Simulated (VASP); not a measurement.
A run of VASP 6.6.1:

The input POSCAR:

```
MoSeO
1.0
    3.0674340155      0.0000000000      0.0000000000
   -1.5337170078      2.6564757819      0.0000000000
    0.0000000000      0.0000000000     30.1549739584
Mo O Se
1 1 1
Direct
    0.3333333333      0.6666666667      0.3057450453
    0.6666666667      0.3333333333      0.3425828983
    0.6666666667      0.3333333333      0.2470467311
```

Contents of INCAR.step1:

```
SYSTEM = MoSeO
PREC     = Accurate       ! precision mode
ENCUT    = 770            ! plane-wave cutoff, eV
ISMEAR   = -1             ! smearing method
SIGMA    = 0.02           ! smearing width, eV
LREAL    = .False.        ! projectors in reciprocal space
LASPH    = .True.         ! aspherical terms in the spheres
NELM     = 120            ! most SCF steps
LDIPOL   = .True.       
IDIPOL   = 3            
DIPOL    = 0.5 0.5 0.298
GGA      = PE             ! functional
ALGO     = Normal         ! electronic algorithm
EDIFF    = 1E-5           ! SCF threshold, eV
LWAVE    = .True.         ! write WAVECAR
LCHARG   = .False.        ! write CHGCAR
GGA_COMPAT= .False.      
IBRION   = 2              ! ionic algorithm
ISIF     = 3              ! what is computed and relaxed
EDIFFG   = -0.005         ! ionic threshold
NELMIN   = 4            
NSW      = 100            ! ionic steps
NELMDL   = -8           
LATTICE_CONSTRAINTS= .TRUE. .TRUE. .FALSE.
```

File INCAR.step2:

```
SYSTEM = MoSeO
PREC     = Accurate       ! precision mode
ENCUT    = 770            ! plane-wave cutoff, eV
EDIFF    = 1E-7           ! SCF threshold, eV
ISMEAR   = -1             ! smearing method
SIGMA    = 0.02           ! smearing width, eV
LREAL    = .False.        ! projectors in reciprocal space
LASPH    = .True.         ! aspherical terms in the spheres
NELM     = 120            ! most SCF steps
ALGO     = Normal         ! electronic algorithm
ISIF     = 3              ! what is computed and relaxed
LWAVE    = .False.        ! write WAVECAR
LCHARG   = .False.        ! write CHGCAR
LDIPOL   = .True.       
IDIPOL   = 3            
DIPOL    = 0.5 0.5 0.298
METAGGA  = R2SCAN         ! meta-GGA
LMIXTAU  = .True.       
IBRION   = 2              ! ionic algorithm
NSW      = 80             ! ionic steps
EDIFFG   = -0.005         ! ionic threshold
ISTART   = 1            
GGA_COMPAT= .False.      
NELMIN   = 4            
LATTICE_CONSTRAINTS= .TRUE. .TRUE. .FALSE.
```

File KPOINTS:

```
regular mesh
0
Gamma
  12 12 1
  0 0 0
```

Potentials or basis: VASP PAW PBE potentials, release 64 (Mo_sv, O, Se).

Command:

```console
$ cat potpaw_PBE.64/Mo_sv/POTCAR potpaw_PBE.64/O/POTCAR potpaw_PBE.64/Se/POTCAR > POTCAR
$ cp INCAR.step1 INCAR
$ mpirun -np 1 vasp_std > vasp.out
$ cp INCAR.step2 INCAR
$ mpirun -np 1 vasp_std > vasp.out
```

Hardware: 1 thread of Intel(R) Xeon(R) 6975P-C (Granite Rapids) (shared host).

**Question.** Estimate the wall time of this run.

**Answer.** Wall time 74 min on 1 thread of Intel(R) Xeon(R) 6975P-C (Granite Rapids), on a shared host, peak memory 0.75 GiB. Counts: k points 19, ion steps 8.
